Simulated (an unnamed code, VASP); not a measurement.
One calculation of MoS2, two programs

```xyz
6
Lattice="3.1414 0.0000 0.0000 -1.5707 2.7206 0.0000 0.0000 0.0000 12.5794" Properties=species:S:1:pos:R:3 pbc="T T T"
Mo    0.0000    1.8137    3.1449
Mo    1.5707    0.9069    9.4346
S     0.0000    1.8137    7.8755
S     1.5707    0.9069    1.5858
S     0.0000    1.8137   10.9936
S     1.5707    0.9069    4.7039
```

Alike in both runs: functional PBEsol; k mesh 12 × 12 × 4; occupations gaussian, width 0.02 eV; no spin polarisation.

The unnamed code relaxed the structure, and its values are those at the end. VASP's run is a single point on that final structure, the one shown.

|  | VASP | unnamed code |
| --- | --- | --- |
| version | VASP 6.6.1 | unnamed code |
| potentials or method | VASP PAW PBE potentials, release 64 (Mo_sv, S) | scalar-relativistic, plane waves, PAW |
| plane-wave cutoff (eV) | 520 | 420 |
| valence electrons in the cell | 52 | 52 |

The unnamed code gave:

```
gap on the k mesh at the Fermi level (eV) : 0.98
least direct gap on the mesh (eV)         : 1.74
pressure (GPa)                            : 0.0
```

Estimate VASP's values.

gap on the k mesh at the Fermi level (eV): 1.00; least direct gap on the mesh (eV): 1.75; pressure (GPa): 0.0.

VASP's potentials were made for PBE, not for PBEsol.

Time and hardware:

- unnamed code: 31 s of wall time on 2 threads of an Arm Neoverse V2, started by `dft run input.yaml --threads 2 --pin off --max-ram 5120MiB --backend cpu --events-out ev --progress --plain --runs-dir out`.

Each time is that of a single run on a shared host, so it is rough. The unnamed code's time covers its whole relaxation, of 6 steps. The unnamed code was a development build.
